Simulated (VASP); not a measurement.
## Zr2CO2: single point with PBEsol+D3(BJ)

The system is Zr2CO2, a slab with vacuum.

```
O Zr C
1.0
     3.24044    0.00000    0.00000
    -1.62022    2.80630    0.00000
     0.00000    0.00000   26.16000
O Zr C
2 2 1
Direct
  0.00000 0.00000 0.52974
  0.33333 0.66667 0.70669
  0.33333 0.66667 0.56502
  0.00000 0.00000 0.67109
  0.66667 0.33333 0.61804
```

```
Program             : VASP 6.6.1
Task                : single point
Functional          : PBEsol
Dispersion          : D3(BJ)
Potentials or basis : VASP PAW PBE potentials, release 64 (O, Zr_sv, C)
Cutoff              : 520 eV
k mesh              : 12 × 12 × 1
Occupations         : gaussian, width 0.04 eV
Spin                : no spin polarisation
```

```json
{
  "Largest force": "0.153 eV/Å",
  "Band gap on the k mesh": "0.85 eV (least direct gap 1.84 eV)",
  "Dispersion energy per atom": "-0.187 eV"
}
```

Forces on the atoms (eV/Å):
```
O    0.000  0.000 -0.153
O    0.000  0.000  0.035
Zr   0.000  0.000  0.053
Zr   0.000  0.000  0.042
C    0.000  0.000  0.023
```

Levels at points of the mesh, in eV from the valence-band top:
```csv
k point,band 17,band 18,band 19,band 20,band 21,band 22,band 23,band 24
"(0.00, 0.00, 0.00)",-4.38,-1.29,0.00,0.00,1.89,1.89,2.29,3.36
"(0.50, 0.00, 0.00)",-3.54,-2.95,-1.40,-0.99,0.85,3.19,4.21,4.58
```

Run time: 3.1 min on 1 thread of Intel(R) Xeon(R) Processor (Emerald Rapids) (shared host), peak memory 0.39 GiB.

Caveat: the PAW data sets were made with another functional, which shifts forces and pressure a little.
